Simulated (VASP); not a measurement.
# Pd (Fm-3m) in VASP: relaxation of cell and atoms with PBEsol+D4

Aim: the relaxation of cell and atoms of Pd with PBEsol+D4.

Everything below comes from runs of VASP 6.6.1. Logs are shortened: lines on timing, memory, paths and dates and some standing lists are left out, and cuts for length are marked.

## (1) The cell of the first run

The structure is cubic, space group Fm-3m (No. 225). Conventional cell: a = 3.880 Å, b = 3.880 Å, c = 3.880 Å, α = 90.00°, β = 90.00°, γ = 90.00°. Within 3.6 Å of Pd (site symmetry m-3m) lie 12 Pd at 2.74 Å.

## (2) Relaxation of cell and atoms, PBEsol+D4

File INCAR:

```
  PREC = Accurate
  ENCUT = 500
  EDIFF = 1E-7
  ISMEAR = 0
  SIGMA = 0.1
  LREAL = F
  LASPH = T
  NELM = 120
  ALGO = Normal
  ISIF = 3
  LWAVE = F
  LCHARG = F
  GGA = PS
  IVDW = 13
  IBRION = 2
  NSW = 100
  EDIFFG = -0.002
  GGA_COMPAT = F
  NELMIN = 4
```

File KPOINTS:

```
Automatic mesh
0
Gamma
  18 18 18
```

File POSCAR:

```
Pd
1.0
    0.0000000000      1.9400000000      1.9400000000
    1.9400000000      0.0000000000      1.9400000000
    1.9400000000      1.9400000000      0.0000000000
Pd
1
Direct
    0.0000000000      0.0000000000      0.0000000000
```

Potentials or basis: VASP PAW PBE potentials, release 64 (Pd).

Launch:

```sh
$ cat potpaw_PBE.64/Pd/POTCAR > POTCAR
$ mpirun -np 1 vasp_std > vasp.out
```

OUTCAR:

```text
PREC = Accurate
   ENCUT = 500
   EDIFF = 1E-7
   ISMEAR = 0
   LREAL = F
   LASPH = T
   NELM = 120
   ISIF = 3
   GGA = PS
   IVDW = 13
   IBRION = 2
   NSW = 100
   EDIFFG = -0.002
   NELMIN = 4

 ion  position               nearest neighbor table
   1  0.000  0.000  0.000-

  LATTYP: Found a face centered cubic cell.
 ALAT       =     3.8800000000

  Lattice vectors:

 A1 = (   0.0000000000,   1.9400000000,   1.9400000000)
 A2 = (   1.9400000000,   0.0000000000,   1.9400000000)
 A3 = (   1.9400000000,   1.9400000000,   0.0000000000)

Analysis of symmetry for initial positions (statically):
=====================================================================
 Subroutine PRICEL returns:
 Original cell was already a primitive cell.

 Routine SETGRP: Setting up the symmetry group for a
 face centered cubic supercell.

 Subroutine GETGRP returns: Found 48 space group operations
 (whereof 48 operations were pure point group operations)
 out of a pool of 48 trial point group operations.

The static configuration has the point symmetry O_h .

Analysis of symmetry for dynamics (positions and initial velocities):
=====================================================================
 Subroutine PRICEL returns:
 Original cell was already a primitive cell.

 Routine SETGRP: Setting up the symmetry group for a
 face centered cubic supercell.

 Subroutine GETGRP returns: Found 48 space group operations
 (whereof 48 operations were pure point group operations)
 out of a pool of 48 trial point group operations.

The dynamic configuration has the point symmetry O_h .

 Subroutine INISYM returns: Found 48 space group operations
 (whereof 48 operations are pure point group operations),
 and found     1 'primitive' translations

----------------------------------------------------------------------------------------

                                     Primitive cell

  volume of cell :      14.6028

  direct lattice vectors                    reciprocal lattice vectors
     0.000000000  1.940000000  1.940000000    -0.257731959  0.257731959  0.257731959
     1.940000000  0.000000000  1.940000000     0.257731959 -0.257731959  0.257731959
     1.940000000  1.940000000  0.000000000     0.257731959  0.257731959 -0.257731959

  length of vectors
     2.743574311  2.743574311  2.743574311     0.446404847  0.446404847  0.446404847

  position of ions in fractional coordinates (direct lattice)
     0.000000000  0.000000000  0.000000000

  ion indices of the primitive-cell ions
   primitive index   ion index
                 1           1

----------------------------------------------------------------------------------------

 KPOINTS: Automatic mesh

Automatic generation of k-mesh.
 Grid dimensions read from file:
 generate k-points for:   18   18   18

 Generating k-lattice:

  Cartesian coordinates                     Fractional coordinates (reciprocal lattice)
    -0.014318442  0.014318442  0.014318442     0.055555556  0.000000000  0.000000000
     0.014318442 -0.014318442  0.014318442     0.000000000  0.055555556  0.000000000
     0.014318442  0.014318442 -0.014318442     0.000000000  0.000000000  0.055555556

  Length of vectors
     0.024800269  0.024800269  0.024800269

  Shift w.r.t. Gamma in fractional coordinates (k-lattice)
     0.000000000  0.000000000  0.000000000

 Subroutine IBZKPT returns following result:
 ===========================================

 Found    195 irreducible k-points:

 Following reciprocal coordinates:
            Coordinates               Weight
  0.000000  0.000000  0.000000      1.000000
  0.055556  0.000000  0.000000      8.000000
  0.111111  0.000000  0.000000      8.000000
  0.166667  0.000000  0.000000      8.000000
  0.222222  0.000000  0.000000      8.000000
  0.277778  0.000000  0.000000      8.000000
[... 16 lines left out ...]
 -0.277778  0.055556  0.000000     24.000000
 -0.222222  0.055556  0.000000     24.000000
 [... further k-points ...]
   k-points           NKPTS =    195   k-points in BZ     NKDIM =    195   number of bands    NBANDS=      9
   number of dos      NEDOS =    301   number of ions     NIONS =      1
   total plane-waves  NPLWV =   8000
   dimension x,y,z NGX =    20 NGY =   20 NGZ =   20
   dimension x,y,z NGXF=    40 NGYF=   40 NGZF=   40
   ions per type =               1
   NGX,Y,Z   is equivalent  to a cutoff of  12.12, 12.12, 12.12 a.u.
   NGXF,Y,Z  is equivalent  to a cutoff of  24.24, 24.24, 24.24 a.u.
 SYSTEM =  unknown system
   PREC   = accura    normal or accurate (medium, high low for compatibility)
   ISTART =      0    job   : 0-new  1-cont  2-samecut
   ICHARG =      2    charge: 1-file 2-atom 10-const
   ISPIN  =      1    spin polarized calculation?
   LNONCOLLINEAR =      F non collinear calculations
   LSORBIT =      F    spin-orbit coupling
   LASPH  =      T    aspherical Exc in radial PAW
   ENCUT  =  500.0 eV  36.75 Ry    6.06 a.u.   5.00  5.00  5.00*2*pi/ulx,y,z
   NELM   =    120;   NELMIN=  4; NELMDL= -5     # of ELM steps
   EDIFF  = 0.1E-06   stopping-criterion for ELM
   LREAL  =      F    real-space projection
   EDIFFG = -.2E-02   stopping-criterion for IOM
   NSW    =    100    number of steps for IOM
   IBRION =      2    ionic relax: 0-MD 1-quasi-New 2-CG
   NFREE  =      1    steps in history (QN), initial steepest desc. (CG)
   ISIF   =      3    stress and relaxation
   ISYM   =      2    0-nonsym 1-usesym 2-fastsym
   POTIM  = 0.5000    time-step for ionic-motion
   TEBEG  =    0.0;   TEEND  =   0.0 temperature during run
   PSTRESS=    0.0 pullay stress
   NELECT =      10.0000    total number of electrons
   NUPDOWN=      -1.0000    fix difference up-down
   EMIN   =  10.00;   EMAX   =-10.00  energy-range for DOS
   EFERMI =   0.00;   METHOD = LEGACY
   ISMEAR =     0;   SIGMA  =   0.10  broadening in eV -4-tet -1-fermi 0-gaus
   EFERMI_NEDOS =   21; number of points for ismear=-14 and -15
   IALGO  =     38    algorithm
   IMIX   =      4    mixing-type and parameters
     AMIX     =   0.40;   BMIX     =  1.00
     AMIX_MAG =   1.60;   BMIX_MAG =  1.00
  volume/ion in A,a.u.               =      14.60        98.54
  Fermi-wavevector in a.u.,A,eV,Ry     =   1.442989  2.726854 28.330296  2.082218
  Thomas-Fermi vector in A             =   2.561447
   LORBIT       =      0    0 simple, 1 ext, 2 COOP (PROOUT), +10 PAW based schemes
   GGA     = PS    functional components
   LHFCALC =     F    Hartree Fock is set to
   AEXX    =    0.0000 exact exchange contribution
   IVDW    =    13    specifies the selected vdW correction
   LEPSILON=     F    determine dielectric tensor
   LRPA    =     F    only Hartree local field effects (RPA)
 conjugate gradient relaxation of ions
 non-spin polarized calculation
 Gauss-broadening in eV      SIGMA  =   0.10
  energy-cutoff  :      500.00
  volume of cell :       14.60
 maximum number of plane-waves:       388
   NGX =  9   NGY =  9   NGZ =  9

--------------------------------------- Ionic step        1  -------------------------------------------

 number of electron      10.0000001 magnetization

 Free energy of the ion-electron system (eV)
  ---------------------------------------------------
  ext. energy  EPLUGINS =         0.00000000
  ---------------------------------------------------
  free energy    TOTEN  =        -5.96921327 eV

  energy without entropy =       -5.95764704  energy(sigma->0) =       -5.96343016

 E-fermi :   9.7936     XC(G=0): -13.4428

 val. band max:        9.7922406121   @ k =  -0.4444   0.3889   0.1111
 cond. band min:       9.7939683084   @ k =   0.5000   0.1111   0.0000
 fundamental gap:      0.0017276962
 Fermi energy:         9.7936031739

 k-point     1 :       0.0000    0.0000    0.0000
  band No.  band energies     occupation
      1       2.4724      2.00000
      2       6.8902      2.00000
      3       6.8902      2.00000
      4       6.8902      2.00000
      5       8.5503      2.00000
      6       8.5503      2.00000
      7      26.9220      0.00000
      8      31.7501      0.00000
      9      31.7501      0.00000
[... 265 lines left out ...]
 k-point    24 :      -0.2222    0.0556    0.0000
  band No.  band energies     occupation
      1       4.2075      2.00000
      2       6.6494      2.00000
      3       7.2223      2.00000
      4       7.2588      2.00000
      5       8.4225      2.00000
      6       8.9589      2.00000
      7      24.7361      0.00000
      8      28.0089      0.00000
      9      32.0395      0.00000

 [... further k-points ...]

------------------------ aborting loop because EDIFF is reached ----------------------------------------

  DFT-D4 for vdW energy calculation

  Edisp (eV):   -0.28905

  FORCE on cell =-STRESS in cart. coord.  units (eV):
  Direction    XX          YY          ZZ          XY          YZ          ZX
  --------------------------------------------------------------------------------------
  -------------------------------------------------------------------------------------
  Total      -0.36435    -0.36435    -0.36435     0.00000     0.00000     0.00000
  in kB     -39.97579   -39.97579   -39.97579     0.00000     0.00000     0.00000
  external pressure =      -39.98 kB  Pullay stress =        0.00 kB
[... 176 lines left out ...]
  energy  without entropy=       -6.2506489186  energy(sigma->0) =       -6.25627228

--------------------------------------- Ionic step        6  -------------------------------------------

 number of electron      10.0000004 magnetization

 Free energy of the ion-electron system (eV)
  ---------------------------------------------------
  ext. energy  EPLUGINS =         0.00000000
  ---------------------------------------------------
  free energy    TOTEN  =        -5.96754866 eV

  energy without entropy =       -5.95630846  energy(sigma->0) =       -5.96192856

 E-fermi :  10.1363     XC(G=0): -13.5657

 val. band max:       10.1355869505   @ k =  -0.4444   0.3889   0.1111
 cond. band min:      10.1379302976   @ k =   0.5000   0.1111   0.0000
 fundamental gap:      0.0023433471
 Fermi energy:        10.1362825241

 k-point     1 :       0.0000    0.0000    0.0000
  band No.  band energies     occupation
      1       2.6570      2.00000
      2       7.1384      2.00000
      3       7.1384      2.00000
      4       7.1384      2.00000
      5       8.8526      2.00000
      6       8.8526      2.00000
      7      27.2675      0.00000
      8      32.2092      0.00000
      9      32.2092      0.00000
[... 265 lines left out ...]
 k-point    24 :      -0.2222    0.0556    0.0000
  band No.  band energies     occupation
      1       4.4128      2.00000
      2       6.8898      2.00000
      3       7.4796      2.00000
      4       7.5175      2.00000
      5       8.7181      2.00000
      6       9.2729      2.00000
      7      25.2414      0.00000
      8      28.4179      0.00000
      9      32.6192      0.00000

 [... further k-points ...]

------------------------ aborting loop because EDIFF is reached ----------------------------------------

  DFT-D4 for vdW energy calculation

  Edisp (eV):   -0.29435

  FORCE on cell =-STRESS in cart. coord.  units (eV):
  Direction    XX          YY          ZZ          XY          YZ          ZX
  --------------------------------------------------------------------------------------
  -------------------------------------------------------------------------------------
  Total       0.00088     0.00088     0.00088     0.00000     0.00000    -0.00000
  in kB       0.09824     0.09824     0.09824     0.00000     0.00000    -0.00000
  external pressure =        0.10 kB  Pullay stress =        0.00 kB
[... 16 lines left out ...]
  FREE ENERGIE OF THE ION-ELECTRON SYSTEM (eV)
  ---------------------------------------------------
  free  energy   TOTEN  =        -6.2618969896 eV

  energy  without entropy=       -6.2506567919  energy(sigma->0) =       -6.25627689

 reached required accuracy - stopping structural energy minimisation
```

Wall time 66 s (1 thread of Intel Xeon 8481C, shared host); peak memory 0.15 GiB.

What came out:

```yaml
Free_energy: -6.2619 eV
Relaxed_volume: 14.32 Å³/atom
Relaxed_cell: a = 2.726 Å, b = 2.726 Å, c = 2.726 Å, α = 60.00°, β = 60.00°, γ = 60.00°
Space_group_after_relaxing_to_0.1_Å: Fm-3m (No. 225)
Energy_gained_by_relaxing: 3.6 meV/atom
Ionic_steps: 6
Pressure_after_relaxing: 0.0 GPa
Band_gap_on_the_k_mesh: zero (bands 5 and 6 overlap by 1.67 eV)
Dispersion_energy_per_atom: -0.294 eV
```

The path:
```tsv
step	energy change (eV)	largest force (eV/Å)	pressure (GPa)	volume (Å³)
1	0.0000	0.0000	-4.00	14.60
2	0.0076	0.0000	7.91	13.85
3	-0.0036	0.0000	-0.04	14.32
4	-0.0036	0.0000	0.05	14.32
5	-0.0036	0.0000	-0.07	14.32
6	-0.0036	0.0000	0.01	14.32
```

Final structure:
```
CELL_PARAMETERS angstrom
0.00000 1.92732 1.92732
1.92732 0.00000 1.92732
1.92732 1.92732 0.00000
ATOMIC_POSITIONS crystal
Pd 0.00000 0.00000 0.00000
```

Levels at points of the mesh, in eV from the Fermi level:
```tsv
k point	band 3	band 4	band 5	band 6	band 7	band 8
(0.00, 0.00, 0.00)	-3.00	-3.00	-1.28	-1.28	17.13	22.07
(0.50, 0.00, 0.00)	-3.04	-0.02	-0.02	0.85	7.50	16.50
(0.50, 0.50, 0.00)	-0.04	0.31	0.31	3.24	11.02	13.27
```

Caveat: the PAW data sets were made with another functional, which shifts forces and pressure a little.
